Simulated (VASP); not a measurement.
Input of a VASP 6.6.1 run:

The input INCAR:

```
SYSTEM = B2SbN
PREC     = Accurate       ! precision mode
ENCUT    = 600            ! plane-wave cutoff, eV
EDIFF    = 1E-6           ! SCF threshold, eV
ISMEAR   = -1             ! smearing method
SIGMA    = 0.02           ! smearing width, eV
LREAL    = .False.        ! projectors in reciprocal space
LASPH    = .True.         ! aspherical terms in the spheres
NELM     = 120            ! most SCF steps
ALGO     = Normal         ! electronic algorithm
ISIF     = 2              ! what is computed and relaxed
LWAVE    = .False.        ! write WAVECAR
LCHARG   = .False.        ! write CHGCAR
GGA      = PE             ! functional
NBANDS   = 16             ! bands
GGA_COMPAT= .False.
```

Contents of KPOINTS:

```
Automatic mesh
0
Gamma
  6 6 4
  0 0 0
```

File POSCAR:

```
B2SbN
1.0
    3.1833563834      0.0000000000      0.0000000000
    0.0000000000      3.1833563834      0.0000000000
    0.0000000000      0.0000000000      4.6829889627
N B Sb
1 2 1
Direct
    0.0000000000      0.0000000000      0.0000000000
    0.0000000000      0.5000000000      0.8265629287
    0.5000000000      0.0000000000      0.1734370713
    0.5000000000      0.5000000000      0.5000000000
```

Potentials or basis: VASP PAW PBE potentials, release 64 (N, B, Sb).

Run with:

```console
$ cat potpaw_PBE.64/N/POTCAR potpaw_PBE.64/B/POTCAR potpaw_PBE.64/Sb/POTCAR > POTCAR
$ mpirun -np 1 vasp_std > vasp.out
```

Problem. Predict the pressure.

Solution. -3.6 GPa.

Problem. Estimate the largest force.

Solution. 0.009 eV/Å.

Stress tensor (GPa, compression positive):
```
-3.67  0.00  0.00
 0.00 -3.67  0.00
 0.00  0.00 -3.49
```

Caveat: the cell stands under tension.

Timing: the PBE single point behind this (4 atoms in its input) took 30 s on one MPI rank of Intel Xeon (Emerald Rapids). The host was shared with other jobs.
